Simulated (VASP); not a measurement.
## Hf: single point with PBE

Crystal: Hf.

```
Hf
1.0
     2.92043    0.00000    0.00000
     0.00000    2.92043    0.00000
     0.00000    0.00000    2.92043
Hf
1
Direct
  0.00000 0.00000 0.00000
```

This isn't the form of Hf at room conditions, which is hcp.

| Property | Result |
| --- | --- |
| Program | VASP 6.6.1 |
| Task | single point |
| Functional | PBE |
| Potentials or basis | VASP PAW PBE potentials, release 64 (Hf_pv) |
| Cutoff | 500 eV |
| k mesh | 12 × 12 × 12 |
| Occupations | fermi-dirac, width 0.03 eV |
| Spin | no spin polarisation |

```yaml
Pressure: -0.3 GPa
Band_gap_on_the_k_mesh: zero (bands 5 and 6 overlap by 2.30 eV)
```

Levels at points of the mesh, in eV from the Fermi level:
| k point | band 3 | band 4 | band 5 | band 6 | band 7 | band 8 |
| --- | --- | --- | --- | --- | --- | --- |
| (0.00, 0.00, 0.00) | -30.04 | -6.50 | -1.43 | -1.43 | 6.38 | 6.38 |
| (0.50, 0.00, 0.00) | -29.96 | -3.17 | -0.54 | -0.13 | 3.01 | 3.01 |
| (0.50, 0.50, 0.00) | -29.88 | -2.83 | -0.67 | 3.73 | 3.73 | 4.35 |
| (0.50, 0.50, 0.50) | -30.71 | -1.28 | -1.28 | -1.28 | 6.87 | 8.81 |

It took 12 s on 1 thread of Intel Xeon 8481C, with other jobs on the host, peak memory 0.15 GiB.

Caveat: spin-orbit coupling is left out, which moves the levels of the heavy elements.
